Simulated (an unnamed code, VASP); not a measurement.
## Two plane-wave programs on LuGaN2

```
Ga Lu N
1.0
     1.59225    0.91928    4.99704
    -1.59225    0.91928    4.99704
     0.00000   -1.83857    4.99704
Ga Lu N
1 1 2
Direct
  0.00000 0.00000 0.00000
  0.50000 0.50000 0.50000
  0.25587 0.25587 0.25587
  0.74413 0.74413 0.74413
```

Alike in both runs: task single point; functional PBE; k mesh 8 × 8 × 8; no spin polarisation.

```csv
,VASP,unnamed code
version,VASP 6.6.1,unnamed code
potentials or method,"VASP PAW PBE potentials, release 64 (Ga_d, Lu, N)","plane waves, PAW"
plane-wave cutoff (eV),520,420
occupations,"gaussian, width 0.01 eV",fixed
valence electrons in the cell,48,48
```

|  | VASP | unnamed code | unnamed code less VASP |
| --- | --- | --- | --- |
| gap on the k mesh at the Fermi level (eV) | 1.44 | 1.45 | +0.004 |
| pressure (GPa) | 14.1 | 13.1 | -1.04 |
| traceless stress, the component that is largest in VASP (GPa) | -0.48 | -0.42 | +0.064 |
| rms of the force components (eV/Å) | 0.098 | 0.079 | -0.0186 |

Atom by atom the forces differ by 0.019 eV/Å (rms over components).

Neither program's run includes spin-orbit coupling.

Time and hardware:

- unnamed code: 2.3 s of wall time on 2 threads of an Arm Neoverse V2, started by `dft run input.yaml --threads 2 --pin off --max-ram 2764MiB --backend cpu --events-out ev --progress --plain --runs-dir out`.

Each run was timed once on a shared host, so it is rough. A run may also have computed things that aren't shown. The unnamed code was a development build. These times show the scale of the cost.
